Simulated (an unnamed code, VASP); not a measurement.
**AlB5P6 in VASP and in the unnamed code**

File INCAR:

```
SYSTEM = AlB5P6
PREC = Accurate
ENCUT = 500
EDIFF = 1E-6
ISMEAR = 0
SIGMA = 0.1
LREAL = .False.
LASPH = .True.
NELM = 120
ALGO = Normal
ISIF = 2
LWAVE = .False.
LCHARG = .False.
GGA = PE
NBANDS = 36
GGA_COMPAT = .False.
```

The input KPOINTS:

```
regular mesh
0
Gamma
  6 6 1
  0 0 0
```

The input POSCAR:

```
AlB5P6
1.0
    3.4512634900      0.0000000000      0.0000000000
   -1.7256317500      2.9888818600      0.0000000000
    0.0000000000      0.0000000000     16.9076690600
Al B P
1 5 6
Direct
    0.0000000000      0.0000000000      0.5000000000
    0.0000000000      0.0000000000      0.0000000000
    0.3333333300      0.6666666700      0.8333333300
    0.6666666700      0.3333333300      0.6666666700
    0.3333333300      0.6666666700      0.3333333300
    0.6666666700      0.3333333300      0.1666666700
    0.0000000000      0.0000000000      0.8750000000
    0.3333333300      0.6666666700      0.7083333300
    0.6666666700      0.3333333300      0.5416666700
    0.0000000000      0.0000000000      0.3750000000
    0.3333333300      0.6666666700      0.2083333300
    0.6666666700      0.3333333300      0.0416666700
```

Input for the unnamed code:

```yaml
crystal:
  lattice:
    - [3.45126349, 0.0, 0.0]
    - [-1.72563175, 2.98888186, 0.0]
    - [0.0, 0.0, 16.90766906]
  atoms:
    - { symbol: Al, position: [0.0, 0.0, 0.5] }
    - { symbol: B, position: [0.0, 0.0, 0.0] }
    - { symbol: B, position: [0.33333333, 0.66666667, 0.83333333] }
    - { symbol: B, position: [0.66666667, 0.33333333, 0.66666667] }
    - { symbol: B, position: [0.33333333, 0.66666667, 0.33333333] }
    - { symbol: B, position: [0.66666667, 0.33333333, 0.16666667] }
    - { symbol: P, position: [0.0, 0.0, 0.875] }
    - { symbol: P, position: [0.33333333, 0.66666667, 0.70833333] }
    - { symbol: P, position: [0.66666667, 0.33333333, 0.54166667] }
    - { symbol: P, position: [0.0, 0.0, 0.375] }
    - { symbol: P, position: [0.33333333, 0.66666667, 0.20833333] }
    - { symbol: P, position: [0.66666667, 0.33333333, 0.04166667] }
basis:
  ecutwfc: 420
kpoints:
  mp_grid: { grid: [6, 6, 1] }
hamiltonian:
  xc: pbe
scf:
  occupations: { method: gaussian, width: 0.1 }
  lower_state_search: "off"
output:
  forces: true
  stress: true
  eigenvalues: true
```

Alike in both runs: task single point; functional PBE; k mesh 6 × 6 × 1; occupations gaussian, width 0.1 eV; no spin polarisation.

|  | VASP | unnamed code |
| --- | --- | --- |
| version | VASP 6.6.1 | unnamed code |
| potentials or method | VASP PAW PBE potentials, release 64 (Al, B, P) | scalar-relativistic, plane waves, PAW |
| plane-wave cutoff (eV) | 500 | 420 |
| valence electrons in the cell | 48 | 48 |

|  | VASP | unnamed code | unnamed code less VASP |
| --- | --- | --- | --- |
| gap on the k mesh at the Fermi level (eV) | 1.48 | 1.49 | +0.002 |
| least direct gap on the mesh (eV) | 2.58 | 2.58 | 0.000 |
| pressure (GPa) | -8.2 | -8.0 | +0.12 |
| rms of the force components (eV/Å) | 1.112 | 1.113 | +0.0015 |

Atom by atom the forces differ by 0.002 eV/Å (rms over components).

Run times:

|  | VASP | unnamed code |
| --- | --- | --- |
| wall time | not given | 3.7 s |
| run on | 1 core | 1 thread |
| processor | Intel Xeon 8259CL | Arm Neoverse V2 |
| launch command | `mpirun -np 1 vasp_std > vasp.out` | `dft run input.yaml --threads 1 --pin off --max-ram 2560MiB --backend cpu --events-out ev --progress --plain --runs-dir out` |

Each run was timed once on a host shared with other jobs, which can slow it. A time includes anything else that the run computed. The unnamed code was a development build. These times show the scale of the cost.
